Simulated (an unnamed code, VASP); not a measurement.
**One calculation of Al2Te3H, two programs**

```
Al Te H
1.0
     6.99577    0.00000    0.00000
    -3.49788    6.05851    0.00000
     0.00000    0.00000    4.08316
Al Te H
2 3 1
Direct
  0.66667 0.33333 0.50000
  0.33333 0.66667 0.50000
  0.00000 0.50000 0.00000
  0.50000 0.50000 0.00000
  0.50000 0.00000 0.00000
  0.00000 0.00000 0.50000
```

Change from the starting cell: species swapped into the DyB2Rh3 type (P6/mmm, No. 191).

Alike in both runs: functional PBE; k mesh 3 × 3 × 4; occupations gaussian, width 0.1 eV; no spin polarisation.

The unnamed code relaxed the structure, and its values are those at the end. VASP's run is a single point on that final structure, the one shown.

|  | VASP | unnamed code |
| --- | --- | --- |
| version | VASP 6.6.1 | unnamed code |
| potentials or method | VASP PAW PBE potentials, release 64 (Al, Te, H) | scalar-relativistic, plane waves, PAW |
| plane-wave cutoff (eV) | 520 | 420 |
| valence electrons in the cell | 25 | 55 |

```tsv
	VASP	unnamed code	unnamed code less VASP
gap on the k mesh at the Fermi level (eV)	none	none	-
pressure (GPa)	0.1	0.1	0.00
```

A gap of «none» marks a metal or a gap that the smearing closes. The functional is the same, so the differences come from potentials, cutoffs and numerics. VASP's potentials hold 25 valence electrons a cell and the unnamed code's 55, so a difference there can come from the potentials and not from the codes.

The k mesh is coarse, so the values compare programs but aren't converged. Neither program's run includes spin-orbit coupling.

Cost of the runs:

|  | unnamed code | VASP |
| --- | --- | --- |
| wall time | 16 s | not given |
| run on | 1 thread | 1 core |
| processor | Arm Neoverse V2 | Intel Xeon 6975P-C (Granite Rapids) |
| launch command | `dft run input.yaml --threads 1 --pin off --max-ram 2048MiB --backend cpu --events-out ev --progress --plain --runs-dir out` | `mpirun -np 1 vasp_std > vasp.out` |

Each run was timed once on a shared host, so it is rough. The unnamed code's time covers its whole relaxation, of 6 steps. The unnamed code was a development build.
